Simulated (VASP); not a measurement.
Here is a VASP 6.6.1 calculation.

The input INCAR:

```
SYSTEM = Mo
  PREC = Accurate
  ENCUT = 520
  EDIFF = 1E-6
  ISMEAR = -1
  SIGMA = 0.05
  LREAL = .False.
  LASPH = .True.
  NELM = 60
  ALGO = Normal
  ISIF = 2
  LWAVE = .False.
  LCHARG = .False.
  GGA = PE
  NBANDS = 13
```

File KPOINTS:

```
Automatic mesh
0
Gamma
  18 18 18
  0 0 0
```

Contents of POSCAR:

```
Mo
1.0
    0.0000000000      1.9605466019      1.9605466019
    1.9605466019      0.0000000000      1.9605466019
    1.9605466019      1.9605466019      0.0000000000
Mo
1
Direct
    0.0000000000      0.0000000000      0.0000000000
```

Potentials or basis: VASP PAW PBE potentials, release 64 (Mo_sv).

The run is started by

```sh
$ cat potpaw_PBE.64/Mo_sv/POTCAR > POTCAR
$ mpirun -np 1 vasp_std > vasp.out
```

**Question.** What does it give for the band gap on the k mesh?

**Answer.** Zero (band 7 reaches 17.09 eV, above the bottom of band 8 at 11.95 eV).

**Question.** What does it give for the pressure?

**Answer.** 17.3 GPa.

Timing: the PBE single point behind this needed 1.7 min (wall time) on one MPI rank of AMD EPYC 7R13. The host was shared with other jobs.
